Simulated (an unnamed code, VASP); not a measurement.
## Fe: VASP beside the unnamed code

INCAR

```
SYSTEM = Fe
  PREC = Accurate
  ENCUT = 600
  EDIFF = 1E-6
  ISMEAR = -1
  SIGMA = 0.05
  LREAL = .FALSE.
  LASPH = .TRUE.
  NELM = 150
  ALGO = Fast
  ISIF = 3
  LWAVE = .FALSE.
  LCHARG = .FALSE.
  ISPIN = 2
  MAGMOM = 3
  LORBIT = 11
  LMAXMIX = 4
  GGA = B5
  ALDAX = 1.0
  AGGAX = 1.0
  AGGAC = 1.0
  ALDAC = 0.0
  IBRION = 2
  NSW = 60
  EDIFFG = -0.01
```

Contents of KPOINTS:

```
Automatic mesh
0
G
  13 13 13
  0 0 0
```

The input POSCAR:

```
Fe
1.0
    0.0000000000      1.9417396906      1.9651051623
    1.4984397099      0.0000000000      1.9651051623
    1.4984397099      1.9417396906      0.0000000000
Fe
1
Direct
    0.0000000000      0.0000000000      0.0000000000
```

The input input.yaml:

```yaml
crystal:
  lattice:
    - [0.0, 1.9417396906, 1.9651051623]
    - [1.4984397099, 0.0, 1.9651051623]
    - [1.4984397099, 1.9417396906, 0.0]
  atoms:
    - { symbol: Fe, position: [0.0, 0.0, 0.0], spin: 3.0 }
hamiltonian:
  xc: blyp
  pseudopotentials: { kind: paw }
magnetization:
  spin_polarized: true
kpoints:
  mp_grid: { grid: [13, 13, 13] }
scf:
  occupations: { method: fermi_dirac, width: 0.05 }
output:
  forces: true
  stress: true
  eigenvalues: true
relax:
  f_tol: 0.01
  max_steps: 40
  cell: { stress_tol: 0.05 }
```

Alike in both runs: task relaxation of cell and atoms; functional BLYP; k mesh 13 × 13 × 13; occupations fermi-dirac, width 0.05 eV; collinear spin.

```csv
,VASP,unnamed code
version,VASP 6.6.1,unnamed code
potentials or method,"VASP PAW PBE potentials, release 64 (Fe)",unnamed-code PAW
plane-wave cutoff (eV),600,420
valence electrons in the cell,8,16
```

|  | VASP | unnamed code | unnamed code less VASP |
| --- | --- | --- | --- |
| gap on the k mesh at the Fermi level, each at its own relaxed structure (eV) | none | none | - |
| net moment per atom (μB) | 2.18 | 2.16 | -0.023 |
| size of the moment on the site where the two differ most (μB) | 2.18 | 2.21 | +0.025 |
| relaxed volume (Å³/atom) | 11.84 | 11.81 | -0.030 |
| relaxed length of the cell vector where the two differ most in proportion (Å) | 2.488 | 2.485 | -0.0035 |

VASP's potentials were made for PBE, not for BLYP. Site moments also hang on the region over which each program counts them. A gap of «none» marks a metal or a gap that the smearing closes. VASP's potentials hold 8 valence electrons a cell and the unnamed code's 16, so a difference there can come from the potentials and not from the codes.

Noted on the unnamed code's run: the plane-wave basis is chosen anew once the cell has moved, so the energies of steps on either side of that aren't comparable.

Cost of the runs:

|  | VASP | unnamed code |
| --- | --- | --- |
| wall time | not given | 32 s |
| run on | 1 core | 2 threads |
| processor | Intel Xeon Platinum 8488C (Sapphire Rapids) | Intel Xeon Platinum 8488C (Sapphire Rapids) |
| launch command | `mpirun -np 1 vasp_std > vasp.out` | `dft run input.yaml --threads 2 --pin off --max-ram 5632MiB --backend cpu --events-out ev --progress --plain --runs-dir out` |

Each time is that of a single run on a host shared with other jobs, which can slow it. The unnamed code's time covers its whole relaxation, of 9 steps. The unnamed code was a development build.
